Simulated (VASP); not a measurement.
Input of a VASP 6.6.1 run:

File INCAR:

```
SYSTEM = Li6ScCl8
  PREC = Accurate
  ENCUT = 750
  EDIFF = 1E-6
  ISMEAR = 1
  SIGMA = 0.0868
  LREAL = .FALSE.
  LASPH = .TRUE.
  NELM = 120
  ALGO = Normal
  ISIF = 2
  LWAVE = .FALSE.
  LCHARG = .FALSE.
  GGA = PS
  NBANDS = 56
  GGA_COMPAT = .FALSE.
```

KPOINTS

```
Automatic mesh
0
G
  4 4 4
  0 0 0
```

POSCAR

```
Li6ScCl8
1.0
    0.0000000000      5.2081660000      5.2081660000
    5.2081660000      0.0000000000      5.2081660000
    5.2081660000      5.2081660000      0.0000000000
Cl Sc Li
8 1 6
Direct
    0.2500000000      0.2500000000      0.2500000000
    0.7500000000      0.7500000000      0.7500000000
    0.7550000000      0.2450000000      0.2450000000
    0.2450000000      0.7550000000      0.2450000000
    0.2450000000      0.7550000000      0.7550000000
    0.7550000000      0.2450000000      0.7550000000
    0.2450000000      0.2450000000      0.7550000000
    0.7550000000      0.7550000000      0.2450000000
    0.0000000000      0.0000000000      0.0000000000
    0.5000000000      0.0000000000      0.0000000000
    0.5000000000      0.0000000000      0.5000000000
    0.0000000000      0.5000000000      0.5000000000
    0.0000000000      0.5000000000      0.0000000000
    0.5000000000      0.5000000000      0.0000000000
    0.0000000000      0.0000000000      0.5000000000
```

Potentials or basis: VASP PAW PBE potentials, release 64 (Cl, Sc_sv, Li_sv).

The run is started by

```sh
$ cat potpaw_PBE.64/Cl/POTCAR potpaw_PBE.64/Sc_sv/POTCAR potpaw_PBE.64/Li_sv/POTCAR > POTCAR
$ mpirun -np 1 vasp_std > vasp.out
```

What does it give for the largest force?

0.073 eV/Å.

Estimate the band gap on the k mesh.

zero (an odd number of electrons rules out a gap without spin polarisation).

Predict the pressure.

-1.5 GPa.

Forces in eV/Å, atoms in the order of the input:
```
Cl   0.000  0.000  0.000
Cl   0.000  0.000  0.000
Cl   0.073  0.000  0.000
Cl   0.000  0.073  0.000
Cl  -0.073  0.000  0.000
Cl   0.000 -0.073  0.000
Cl   0.000  0.000  0.073
Cl   0.000  0.000 -0.073
Sc   0.000  0.000  0.000
Li   0.000  0.000  0.000
Li   0.000  0.000  0.000
Li   0.000  0.000  0.000
Li   0.000  0.000  0.000
Li   0.000  0.000  0.000
Li   0.000  0.000  0.000
```

Caveat: the PAW data sets were made with another functional, which shifts forces and pressure a little; an odd number of electrons without spin polarisation forces a metal; a magnetic or distorted state may lie lower.

Timing: the PBEsol single point behind this (15 atoms in its input) took 6 min of wall time on one MPI rank of Intel Xeon (Emerald Rapids). The host was shared with other jobs, which can slow a run.
